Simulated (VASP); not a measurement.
# GeSe (Pnma) in VASP: single point with PBE

Aim: the single point of GeSe with PBE.

Program: VASP 6.6.1. These are calculated values, not measurements. Logs are shortened: lines on timing, memory, paths and dates and some standing lists are left out, and cuts for length are marked.

## (1) The cell of the first run

It takes space group Pnma (No. 62, orthorhombic). Conventional cell: a = 11.256 Å, b = 3.787 Å, c = 4.664 Å, α = 90.00°, β = 90.00°, γ = 90.00°. Within 3.8 Å of Ge (site symmetry m) lie 6 Se at 2.56 to 3.65 Å and 4 Ge at 3.64 to 3.79 Å. Se (site symmetry m) has 6 Ge at 2.56 to 3.65 Å and 8 Se at 3.74 to 3.89 Å within 3.9 Å.

## (2) Single point, PBE

INCAR

```
PREC = Accurate
ENCUT = 500
EDIFF = 1E-6
ISMEAR = 0
SIGMA = 0.1
LREAL = False
LASPH = True
NELM = 120
ALGO = Normal
ISIF = 2
LWAVE = False
LCHARG = True
GGA = PE
LELF = True
LVHAR = True
NBANDS = 50
GGA_COMPAT = False
```

KPOINTS

```
regular mesh
0
Gamma
  2 6 4
```

POSCAR

```
GeSe
1.0
   11.2560349400      0.0000000000      0.0000000000
    0.0000000000      3.7871878600      0.0000000000
    0.0000000000      0.0000000000      4.6643635200
Ge Se
4 4
Direct
    0.1290986400      0.2500000000      0.1190017300
    0.8709013600      0.7500000000      0.8809982700
    0.3709013600      0.7500000000      0.6190017300
    0.6290986400      0.2500000000      0.3809982700
    0.8492791900      0.2500000000      0.5154685600
    0.1507208100      0.7500000000      0.4845314400
    0.6507208100      0.7500000000      0.0154685600
    0.3492791900      0.2500000000      0.9845314400
```

Potentials or basis: VASP PAW PBE potentials, release 64 (Ge_d, Se).

On the command line:

```sh
> cat potpaw_PBE.64/Ge_d/POTCAR potpaw_PBE.64/Se/POTCAR > POTCAR
> mpirun -np 1 vasp_std > vasp.out
```

OUTCAR:

```text
PREC = Accurate
   ENCUT = 500
   EDIFF = 1E-6
   ISMEAR = 0
   LREAL = False
   LASPH = True
   NELM = 120
   ISIF = 2
   GGA = PE

 ion  position               nearest neighbor table
   1  0.129  0.250  0.119-   8 2.56   6 2.56   6 2.56
   2  0.871  0.750  0.881-   7 2.56   5 2.56   5 2.56
   3  0.371  0.750  0.619-   6 2.56   8 2.56   8 2.56
   4  0.629  0.250  0.381-   5 2.56   7 2.56   7 2.56
   5  0.849  0.250  0.515-   4 2.56   2 2.56   2 2.56
   6  0.151  0.750  0.485-   3 2.56   1 2.56   1 2.56
   7  0.651  0.750  0.015-   2 2.56   4 2.56   4 2.56
   8  0.349  0.250  0.985-   1 2.56   3 2.56   3 2.56

  LATTYP: Found a simple orthorhombic cell.
 ALAT       =     3.7871878600
 B/A-ratio  =     1.2316166223
 C/A-ratio  =     2.9721353564

  Lattice vectors:

 A1 = (   0.0000000000,   3.7871878600,   0.0000000000)
 A2 = (   0.0000000000,   0.0000000000,   4.6643635200)
 A3 = (  11.2560349400,   0.0000000000,   0.0000000000)

Analysis of symmetry for initial positions (statically):
=====================================================================
 Subroutine PRICEL returns:
 Original cell was already a primitive cell.

 Routine SETGRP: Setting up the symmetry group for a
 simple orthorhombic supercell.

 Subroutine GETGRP returns: Found  8 space group operations
 (whereof  2 operations were pure point group operations)
 out of a pool of  8 trial point group operations.

The static configuration has the point symmetry S_2 .
 The point group associated with its full space group is D_2h.

Analysis of symmetry for dynamics (positions and initial velocities):
=====================================================================
 Subroutine PRICEL returns:
 Original cell was already a primitive cell.

 Routine SETGRP: Setting up the symmetry group for a
 simple orthorhombic supercell.

 Subroutine GETGRP returns: Found  8 space group operations
 (whereof  2 operations were pure point group operations)
 out of a pool of  8 trial point group operations.

The dynamic configuration has the point symmetry S_2 .
 The point group associated with its full space group is D_2h.

 Subroutine INISYM returns: Found  8 space group operations
 (whereof  2 operations are pure point group operations),
 and found     1 'primitive' translations

----------------------------------------------------------------------------------------

                                     Primitive cell

  volume of cell :     198.8358

  direct lattice vectors                    reciprocal lattice vectors
    11.256034940  0.000000000  0.000000000     0.088841231  0.000000000  0.000000000
     0.000000000  3.787187860  0.000000000     0.000000000  0.264048164  0.000000000
     0.000000000  0.000000000  4.664363520     0.000000000  0.000000000  0.214391523

  length of vectors
    11.256034940  3.787187860  4.664363520     0.088841231  0.264048164  0.214391523

  position of ions in fractional coordinates (direct lattice)
     0.129098640  0.250000000  0.119001730
     0.870901360  0.750000000  0.880998270
     0.370901360  0.750000000  0.619001730
     0.629098640  0.250000000  0.380998270
     0.849279190  0.250000000  0.515468560
     0.150720810  0.750000000  0.484531440
     0.650720810  0.750000000  0.015468560
     0.349279190  0.250000000  0.984531440

  ion indices of the primitive-cell ions
   primitive index   ion index
                 1           1
                 2           2
                 3           3
                 4           4
                 5           5
                 6           6
                 7           7
                 8           8

----------------------------------------------------------------------------------------

 KPOINTS: regular mesh

Automatic generation of k-mesh.
 Grid dimensions read from file:
 generate k-points for:    2    6    4

 Generating k-lattice:

  Cartesian coordinates                     Fractional coordinates (reciprocal lattice)
     0.044420615  0.000000000  0.000000000     0.500000000  0.000000000  0.000000000
     0.000000000  0.044008027  0.000000000     0.000000000  0.166666667  0.000000000
     0.000000000  0.000000000  0.053597881     0.000000000  0.000000000  0.250000000

  Length of vectors
     0.044420615  0.044008027  0.053597881

  Shift w.r.t. Gamma in fractional coordinates (k-lattice)
     0.000000000  0.000000000  0.000000000

 Subroutine IBZKPT returns following result:
 ===========================================

 Found     24 irreducible k-points:

 Following reciprocal coordinates:
            Coordinates               Weight
  0.000000  0.000000  0.000000      1.000000
  0.500000  0.000000  0.000000      1.000000
  0.000000  0.166667  0.000000      2.000000
  0.500000  0.166667  0.000000      2.000000
  0.000000  0.333333  0.000000      2.000000
  0.500000  0.333333  0.000000      2.000000
[... 16 lines left out ...]
  0.000000  0.500000  0.500000      1.000000
  0.500000  0.500000  0.500000      1.000000
   k-points           NKPTS =     24   k-points in BZ     NKDIM =     24   number of bands    NBANDS=     50
   number of dos      NEDOS =    301   number of ions     NIONS =      8
   total plane-waves  NPLWV =  84672
   dimension x,y,z NGX =    84 NGY =   28 NGZ =   36
   dimension x,y,z NGXF=   168 NGYF=   56 NGZF=   72
   ions per type =               4   4
   NGX,Y,Z   is equivalent  to a cutoff of  12.41, 12.29, 12.83 a.u.
   NGXF,Y,Z  is equivalent  to a cutoff of  24.81, 24.58, 25.66 a.u.
 SYSTEM =  unknown system
   PREC   = accura    normal or accurate (medium, high low for compatibility)
   ISTART =      0    job   : 0-new  1-cont  2-samecut
   ICHARG =      2    charge: 1-file 2-atom 10-const
   ISPIN  =      1    spin polarized calculation?
   LNONCOLLINEAR =      F non collinear calculations
   LSORBIT =      F    spin-orbit coupling
   LASPH  =      T    aspherical Exc in radial PAW
   ENCUT  =  500.0 eV  36.75 Ry    6.06 a.u.  20.52  6.90  8.50*2*pi/ulx,y,z
   NELM   =    120;   NELMIN=  2; NELMDL= -5     # of ELM steps
   EDIFF  = 0.1E-05   stopping-criterion for ELM
   LREAL  =      F    real-space projection
   EDIFFG = 0.1E-04   stopping-criterion for IOM
   NSW    =      0    number of steps for IOM
   IBRION =     -1    ionic relax: 0-MD 1-quasi-New 2-CG
   NFREE  =      0    steps in history (QN), initial steepest desc. (CG)
   ISIF   =      2    stress and relaxation
   ISYM   =      2    0-nonsym 1-usesym 2-fastsym
   POTIM  = 0.5000    time-step for ionic-motion
   TEBEG  =    0.0;   TEEND  =   0.0 temperature during run
   PSTRESS=    0.0 pullay stress
   NELECT =      80.0000    total number of electrons
   NUPDOWN=      -1.0000    fix difference up-down
   EMIN   =  10.00;   EMAX   =-10.00  energy-range for DOS
   EFERMI =   0.00;   METHOD = LEGACY
   ISMEAR =     0;   SIGMA  =   0.10  broadening in eV -4-tet -1-fermi 0-gaus
   EFERMI_NEDOS =   21; number of points for ismear=-14 and -15
   IALGO  =     38    algorithm
   IMIX   =      4    mixing-type and parameters
     AMIX     =   0.40;   BMIX     =  1.00
     AMIX_MAG =   1.60;   BMIX_MAG =  1.00
  volume/ion in A,a.u.               =      24.85       167.73
  Fermi-wavevector in a.u.,A,eV,Ry     =   1.208574  2.283874 19.873367  1.460651
  Thomas-Fermi vector in A             =   2.344178
   LORBIT       =      0    0 simple, 1 ext, 2 COOP (PROOUT), +10 PAW based schemes
   GGA     = PE    functional components
   LHFCALC =     F    Hartree Fock is set to
   AEXX    =    0.0000 exact exchange contribution
   IVDW    =     0    specifies the selected vdW correction
   LEPSILON=     F    determine dielectric tensor
   LRPA    =     F    only Hartree local field effects (RPA)
 non-spin polarized calculation
 Gauss-broadening in eV      SIGMA  =   0.10
  energy-cutoff  :      500.00
  volume of cell :      198.84
 maximum number of plane-waves:      5088
 NGX is ok and might be reduce to    84

 number of electron      79.9999956 magnetization

 Free energy of the ion-electron system (eV)
  ---------------------------------------------------
  ext. energy  EPLUGINS =         0.00000000
  ---------------------------------------------------
  free energy    TOTEN  =       -33.81662349 eV

  energy without entropy =      -33.81662349  energy(sigma->0) =      -33.81662349

 E-fermi :   4.1161     XC(G=0):  -9.4969

 val. band max:        3.6894044306   @ k =   0.0000   0.0000   0.0000
 cond. band min:       4.5502179408   @ k =   0.0000   0.0000   0.0000
 fundamental gap:      0.8608135102
 Fermi energy:         4.1160823290

 k-point     1 :       0.0000    0.0000    0.0000
  band No.  band energies     occupation
      1     -20.8681      2.00000
      2     -20.8667      2.00000
      3     -20.8632      2.00000
      4     -20.8630      2.00000
      5     -20.8627      2.00000
      6     -20.8621      2.00000
[... 42 lines left out ...]
     49       8.7627      0.00000
     50       9.0791      0.00000

 k-point     2 :       0.5000    0.0000    0.0000
  band No.  band energies     occupation
      1     -20.8674      2.00000
      2     -20.8674      2.00000
      3     -20.8630      2.00000
      4     -20.8630      2.00000
      5     -20.8625      2.00000
      6     -20.8625      2.00000
[... 42 lines left out ...]
     49       8.7307      0.00000
     50       8.7473      0.00000

 k-point     3 :       0.0000    0.1667    0.0000
  band No.  band energies     occupation
      1     -20.8666      2.00000
      2     -20.8661      2.00000
      3     -20.8646      2.00000
      4     -20.8641      2.00000
      5     -20.8615      2.00000
      6     -20.8614      2.00000
[... 1102 lines left out ...]
     49       8.8362      0.00000
     50       8.8362      0.00000

 k-point    24 :       0.5000    0.5000    0.5000
  band No.  band energies     occupation
      1     -20.8692      2.00000
      2     -20.8692      2.00000
      3     -20.8692      2.00000
      4     -20.8692      2.00000
      5     -20.8561      2.00000
      6     -20.8561      2.00000
[... 42 lines left out ...]
     49       9.9429      0.00000
     50       9.9429      0.00000

------------------------ aborting loop because EDIFF is reached ----------------------------------------

  FORCE on cell =-STRESS in cart. coord.  units (eV):
  Direction    XX          YY          ZZ          XY          YZ          ZX
  --------------------------------------------------------------------------------------
  -------------------------------------------------------------------------------------
  Total        1.7563519      2.3425147      1.4917646      0.0000000     -0.0000000      0.0000000
  in kB       14.1523136     18.8754897     12.0203250      0.0000000     -0.0000000      0.0000000
  external PRESSURE =      15.0160428 kB  Pullay stress =       0.0000000 kB

 VOLUME and BASIS-vectors are now :
 -----------------------------------------------------------------------------
  energy-cutoff  :      500.00
  volume of cell :      198.84
      direct lattice vectors                 reciprocal lattice vectors
    11.256034940  0.000000000  0.000000000     0.088841231  0.000000000  0.000000000
     0.000000000  3.787187860  0.000000000     0.000000000  0.264048164  0.000000000
     0.000000000  0.000000000  4.664363520     0.000000000  0.000000000  0.214391523

 POSITION                                       TOTAL-FORCE (eV/Angst)
 -----------------------------------------------------------------------------------
      1.45314      0.94680      0.55507        -0.219521      0.000000     -0.193466
      9.80290      2.84039      4.10930         0.219521     -0.000000      0.193466
      4.17488      2.84039      2.88725         0.219521     -0.000000     -0.193466
      7.08116      0.94680      1.77711        -0.219521      0.000000      0.193466
      9.55952      0.94680      2.40433         0.153809      0.000000     -0.199323
      1.69652      2.84039      2.26003        -0.153809     -0.000000      0.199323
      7.32454      2.84039      0.07215        -0.153809      0.000000     -0.199323
      3.93150      0.94680      4.59221         0.153809     -0.000000      0.199323
 -----------------------------------------------------------------------------------
    total drift:                                0.000000      0.000000     -0.000000

  FREE ENERGIE OF THE ION-ELECTRON SYSTEM (eV)
  ---------------------------------------------------
  free  energy   TOTEN  =       -33.8166234889 eV

  energy  without entropy=      -33.8166234889  energy(sigma->0) =      -33.81662349
```

Run time: 5.5 min. Hardware: 1 thread of Oxide Virtual Turin-like, shared host; peak memory 0.34 GiB.

What came out:

```
Free energy            : -33.8166 eV
Pressure               : 1.5 GPa
Largest force          : 0.293 eV/Å
Band gap on the k mesh : 0.86 eV
```

Forces in eV/Å, atoms in the order of the input:
```
Ge  -0.220  0.000 -0.193
Ge   0.220  0.000  0.193
Ge   0.220  0.000 -0.193
Ge  -0.220  0.000  0.193
Se   0.154  0.000 -0.199
Se  -0.154  0.000  0.199
Se  -0.154  0.000 -0.199
Se   0.154  0.000  0.199
```

Levels at points of the mesh, in eV from the valence-band top:
```tsv
k point	band 37	band 38	band 39	band 40	band 41	band 42	band 43	band 44
(0.00, 0.00, 0.00)	-1.39	-0.99	-0.86	0.00	0.86	2.29	2.47	2.56
(0.50, 0.00, 0.00)	-1.58	-1.58	-0.42	-0.42	2.05	2.05	2.33	2.33
(0.00, 0.50, 0.00)	-1.66	-1.66	-1.33	-1.33	1.00	1.00	1.36	1.36
(0.50, 0.50, 0.00)	-1.66	-1.66	-1.66	-1.66	1.41	1.41	1.41	1.41
(0.00, 0.00, 0.50)	-1.04	-1.04	-0.48	-0.48	1.40	1.40	2.03	2.03
(0.50, 0.00, 0.50)	-0.80	-0.80	-0.53	-0.53	1.44	1.44	1.88	1.88
(0.00, 0.50, 0.50)	-1.85	-1.85	-1.39	-1.39	2.82	2.82	2.95	2.95
(0.50, 0.50, 0.50)	-1.39	-1.39	-1.39	-1.39	2.57	2.57	2.57	2.57
```

A k mesh can miss the band edges.
